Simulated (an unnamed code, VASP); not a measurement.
# Two plane-wave programs on C41O

```
CELL_PARAMETERS angstrom
7.29465 0.00000 0.00000
-3.33177 7.86203 0.00000
0.00000 0.00000 23.58096
ATOMIC_POSITIONS crystal
C 0.25009 0.16670 0.16963
C 0.25009 0.66670 0.16963
C 0.75009 0.16670 0.16963
C 0.75009 0.66670 0.16963
C 0.24991 0.33330 0.16963
C 0.24991 0.83330 0.16963
C 0.74991 0.33330 0.16963
C 0.74991 0.83330 0.16963
C 0.25009 0.41670 0.22189
C 0.25009 0.91670 0.22189
C 0.75009 0.41670 0.22189
C 0.75009 0.91670 0.22189
C 0.24991 0.08330 0.22189
C 0.24991 0.58330 0.22189
C 0.74991 0.08330 0.22189
C 0.74991 0.58330 0.22189
C 0.25001 0.16766 0.27414
C 0.25001 0.66766 0.27414
C 0.75001 0.16766 0.27414
C 0.75001 0.66766 0.27414
C 0.24999 0.33234 0.27414
C 0.24999 0.83234 0.27414
C 0.74999 0.33234 0.27414
C 0.74999 0.83234 0.27414
C 0.25006 0.41832 0.32662
C 0.25006 0.91832 0.32662
C 0.75006 0.41832 0.32662
C 0.75006 0.91832 0.32662
C 0.24994 0.08168 0.32662
C 0.24994 0.58168 0.32662
C 0.74994 0.08168 0.32662
C 0.74994 0.58168 0.32662
C 0.24988 0.17722 0.37450
C 0.24988 0.67722 0.37450
C 0.74988 0.17722 0.37450
C 0.74988 0.67722 0.37450
C 0.25012 0.32278 0.37450
C 0.25012 0.82278 0.37450
C 0.75012 0.32278 0.37450
C 0.75012 0.82278 0.37450
C 0.37488 0.30222 0.55048
O 0.37488 0.30222 0.50172
```

Alike in both runs: task single point; functional PBE; dispersion D3(BJ); k mesh 4 × 4 × 1; occupations gaussian, width 0.05 eV; no spin polarisation.

```csv
,VASP,unnamed code
version,VASP 6.6.1,unnamed code
potentials or method,"VASP PAW PBE potentials, release 64 (C, O)","scalar-relativistic, plane waves, PAW"
plane-wave cutoff (eV),520,420
valence electrons in the cell,170,170
```

|  | VASP | unnamed code | unnamed code less VASP |
| --- | --- | --- | --- |
| gap on the k mesh at the Fermi level (eV) | 0.01 | 0.01 | 0.000 |
| least direct gap on the mesh (eV) | 0.03 | 0.03 | +0.004 |
| rms of the force components (eV/Å) | 1.717 | 1.732 | +0.0147 |

Noted on VASP's run: the standard files for N, O and F lose accuracy on very short bonds.

How long it took:

- unnamed code: 92 s of wall time on 4 threads of an Arm Neoverse N1, started by `dft run input.yaml --threads 4 --pin off --max-ram 12288MiB --backend cpu --events-out ev --progress --plain --runs-dir out`.

Each run was timed once on a shared host, so it is rough. A run may also have computed things that aren't shown. The unnamed code was a development build.
